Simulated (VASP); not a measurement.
Wanted: the native input for a VASP 6.6.1 run.

```
Task                   : single point
Functional             : PBE
Potentials or basis    : VASP PAW PBE potentials, release 64 (Ga_d, N)
Cutoff                 : 520 eV
k mesh                 : 10 × 10 × 3
Occupations            : gaussian, width 0.05 eV
Spin                   : no spin polarisation
Dipole correction      : no
Further INCAR settings : ALGO = Normal; EDIFF = 1e-06; NBANDS = 46
```

The structure of GaN lies in POSCAR:

```
GaN
1.0
   -3.2184289111      0.0000000000      0.0000000000
   -1.6092144555     -2.7872411973      0.0000000000
   -1.2069108417     -0.6968102993     10.4860608832
Ga N
4 4
Direct
    0.2943793725      0.2943793725      0.1558158435
    0.1693793725      0.1693793725      0.6558158435
    0.4402127058      0.4402127058      0.9058158435
    0.5652127058      0.5652127058      0.4058158435
    0.1222872942      0.1222872942      0.8441841565
    0.2472872942      0.2472872942      0.3441841565
    0.6431206275      0.6431206275      0.0941841565
    0.5181206275      0.5181206275      0.5941841565
```

This cell differs from its parent crystal: the part above a cut slid along it.

These files were run (other wordings do the same):

INCAR

```
SYSTEM = GaN
  PREC = Accurate
  ENCUT = 520
  EDIFF = 1E-6
  ISMEAR = 0
  SIGMA = 0.05
  LREAL = .False.
  LASPH = .True.
  NELM = 100
  ALGO = Normal
  ISIF = 2
  LWAVE = .False.
  LCHARG = .True.
  GGA = PE
  LELF = .True.
  LVHAR = .True.
  NBANDS = 46
```

KPOINTS

```
regular mesh
0
Gamma
  10 10 3
  0 0 0
```

Potentials or basis: VASP PAW PBE potentials, release 64 (Ga_d, N).

Command:

```sh
$ cat potpaw_PBE.64/Ga_d/POTCAR potpaw_PBE.64/N/POTCAR > POTCAR
$ mpirun -np 1 vasp_std > vasp.out
```

It gave:

- Pressure: -1.0 GPa
- Largest force: 0.906 eV/Å
- Band gap on the k mesh: 1.10 eV

Caveat: the cell differs from its parent crystal (the part above a cut slid along it); the stress differs along the axes, from -4 to 2 GPa.

Wall time 8 min on 1 thread of Intel(R) Xeon(R) Platinum 8375C CPU @ 2.90GHz (Ice Lake), with other jobs on the host, peak memory 0.38 GiB.
